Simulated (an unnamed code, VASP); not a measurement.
Gd: VASP beside the unnamed code

```
CELL_PARAMETERS angstrom
3.66008 0.00000 0.00000
-1.83004 3.16972 0.00000
0.00000 0.00000 5.82090
ATOMIC_POSITIONS crystal
Gd 0.66667 0.33333 0.75000
Gd 0.33333 0.66667 0.25000
```

Change from the starting cell: volume scaled by 1.02.

Alike in both runs: task single point; functional PBE; k mesh 8 × 8 × 5; occupations fermi-dirac, width 0.05 eV; collinear spin.

|  | VASP | unnamed code |
| --- | --- | --- |
| version | VASP 6.6.1 | unnamed code |
| potentials or method | VASP PAW PBE potentials, release 64 (Gd), cutoff 520 eV | all-electron LAPW, scalar-relativistic |

|  | VASP | unnamed code | unnamed code less VASP |
| --- | --- | --- | --- |
| gap on the k mesh at the Fermi level (eV) | none | none | - |
| pressure (GPa) | -0.3 | -0.1 | +0.18 |
| traceless stress, the component that is largest in VASP (GPa) | 0.22 | 0.22 | -0.005 |
| net moment per atom (μB) | 7.62 | 7.62 | -0.003 |
| size of the moment on the site where the two differ most (μB) | 6.99 | 7.46 | +0.479 |

Site moments also hang on the region over which each program counts them. A gap of «none» marks a metal or a gap that the smearing closes. The unnamed code ran all-electron here, and VASP with PAW potentials.

Neither program's run includes spin-orbit coupling. Noted on the unnamed code's run: the open f shell may have settled in a state that isn't the lowest.

Time and hardware:

- unnamed code: 52 s of wall time on 2 threads of an Intel Xeon at 2.5 GHz (Skylake/Cascade Lake), started by `dft run input.yaml --threads 2 --pin off --max-ram 6144MiB --backend cpu --events-out ev --progress --plain --runs-dir out`.

Each time is that of a single run on a shared host, so it is rough. A run may also have computed things that aren't shown. The unnamed code was a development build. These times show the scale of the cost.
